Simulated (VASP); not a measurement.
# SiH2F4: single point with PBE+D3(BJ)

The system is SiH2F4.

```
H Si F
1.0
     6.85128    0.00000    0.00000
     0.00000    6.85128    0.00000
     0.00000    0.00000    6.85128
H Si F
6 3 12
Cartesian
  6.1614 -0.1072 -0.5740
  6.7501 -0.2041 -1.0014
  5.6745 4.2753 3.8070
  5.2884 3.8066 4.3721
  3.9758 1.5624 1.0862
  3.3059 1.9520 1.0980
  2.1127 3.0913 4.7846
  4.7013 4.8770 1.2086
  1.2536 -0.0927 2.5731
  2.1984 3.9116 6.2135
  0.9472 2.0675 5.0498
  1.6704 4.2166 3.8098
  3.4953 2.4620 4.4602
  3.6295 4.1193 2.0820
  5.1001 6.2566 1.8533
  5.8903 3.9404 1.1223
  4.1081 5.2440 -0.1729
  1.2591 -1.1487 1.3410
  0.1437 -0.5025 3.6670
  2.5666 -0.0143 3.4075
  1.1059 1.4061 1.9655
```

```yaml
Program: VASP 6.6.1
Task: single point
Functional: PBE
Dispersion: D3(BJ)
Potentials_or_basis: VASP PAW PBE potentials, release 64 (H, Si, F)
Cutoff: 520 eV
k_mesh: 1 × 1 × 1
Occupations: fermi-dirac, width 0.05 eV
Spin: no spin polarisation
```

```yaml
Pressure: 1.4 GPa
Largest_force: 3.853 eV/Å
Dispersion_energy_per_atom: -0.048 eV
```

Forces on the atoms (eV/Å):
```
H   -0.428  0.138  0.341
H    0.404 -0.085 -0.206
H   -0.727 -1.005  1.382
H    0.928  1.038 -1.252
H   -0.585  0.297 -0.038
H    0.653 -0.404 -0.069
Si  -0.656  1.643  3.422
Si  -1.687  0.916  0.795
Si  -1.304 -0.023 -0.744
F   -0.149 -1.349 -1.453
F   -0.027 -0.541 -0.484
F   -0.284  0.193 -1.094
F    0.491 -0.559 -0.290
F   -0.280  0.222  0.131
F    0.096  0.404  0.360
F    2.323 -1.624 -0.390
F   -0.041  0.412 -1.177
F    0.113  1.118  1.196
F    0.389  0.518 -1.046
F    1.145 -0.205  0.208
F   -0.375 -1.104  0.409
```

Stress tensor (GPa, compression positive):
```
 3.90 -0.88  1.30
-0.88  0.53 -0.39
 1.30 -0.39 -0.20
```

Levels at points of the mesh, in eV from the Fermi level:
```csv
k point,band 47,band 48,band 49,band 50,band 51,band 52,band 53,band 54,band 55,band 56
"(0.00, 0.00, 0.00)",-1.84,-1.67,-1.49,-1.41,-1.28,6.42,7.78,8.31,8.90,9.08
```

Run time: 50 s on 1 thread of Intel Xeon 8481C, on a shared host, peak memory 0.4 GiB.

Caveat: the k points lie up to 0.92 Å⁻¹ apart, too coarse for converged energies, forces and pressures; the atoms stand as in a frame of molecular dynamics.
